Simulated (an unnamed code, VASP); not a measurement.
MgO in VASP and in the unnamed code

Contents of INCAR:

```
PREC = Accurate
ENCUT = 600
EDIFF = 1E-6
ISMEAR = 0
SIGMA = 0.1
LREAL = F
LASPH = T
NELM = 100
ALGO = Normal
ISIF = 3
LWAVE = F
LCHARG = F
GGA = PS
IBRION = 2
NSW = 70
EDIFFG = -0.005
```

The input KPOINTS:

```
regular mesh
0
Gamma
  10 10 10
```

POSCAR

```
MgO
1.0
    0.0000000000      2.1085000000      2.1085000000
    2.1085000000      0.0000000000      2.1085000000
    2.1085000000      2.1085000000      0.0000000000
Mg O
1 1
Direct
    0.0000000000      0.0000000000      0.0000000000
    0.5000000000      0.5000000000      0.5000000000
```

Input for the unnamed code:

```yaml
crystal:
  lattice:
    - [0.0, 2.1085, 2.1085]
    - [2.1085, 0.0, 2.1085]
    - [2.1085, 2.1085, 0.0]
  atoms:
    - { symbol: Mg, position: [0.0, 0.0, 0.0] }
    - { symbol: O, position: [0.5, 0.5, 0.5] }
basis:
  ecutwfc: 420
kpoints:
  mp_grid: { grid: [10, 10, 10] }
scf:
  occupations: { method: gaussian, width: 0.1 }
  n_extra_bands: 4
hamiltonian:
  xc: pbesol
  pseudopotentials: { kind: paw, paw: { folder: soft_1 } }
output:
  eigenvalues: true
  forces: true
  stress: true
relax:
  f_tol: 0.005
  max_steps: 50
  cell: {}
```

Alike in both runs: task relaxation of cell and atoms; functional PBEsol; k mesh 10 × 10 × 10; occupations gaussian, width 0.1 eV; no spin polarisation.

```csv
,VASP,unnamed code
version,VASP 6.6.1,unnamed code
potentials or method,"VASP PAW PBE potentials, release 64 (Mg, O)","plane-wave PAW, scalar-relativistic"
plane-wave cutoff (eV),600,420
valence electrons in the cell,8,16
```

The unnamed code gave:

* gap on the k mesh at the Fermi level, each at its own relaxed structure (eV): 4.62
* relaxed volume (Å³/atom): 9.36
* relaxed length of the cell vector where the two differ most in proportion (Å): 2.980

**Question.** What did VASP give for the same quantities?

**Answer.** gap on the k mesh at the Fermi level, each at its own relaxed structure (eV): 4.66; relaxed volume (Å³/atom): 9.31; relaxed length of the cell vector where the two differ most in proportion (Å): 2.975.

VASP's potentials were made for PBE, not for PBEsol, and the unnamed code warns of the same on its side. VASP's potentials hold 8 valence electrons a cell and the unnamed code's 16, so a difference there can come from the potentials and not from the codes.

How long it took:

|  | VASP | unnamed code |
| --- | --- | --- |
| wall time | not given | 1.1 s |
| run on | 1 core | 8 threads |
| processor | Intel Xeon Platinum 8375C (Ice Lake) | Arm Neoverse V1 |
| launch command | `mpirun -np 1 vasp_std > vasp.out` | `dft run input.yaml --threads 8 --pin off --max-ram 18432MiB --backend cpu --events-out ev --progress --plain --runs-dir out` |

Each run was timed once on a host shared with other jobs, which can slow it. The unnamed code's time covers its whole relaxation, of 4 steps. The unnamed code was a development build.
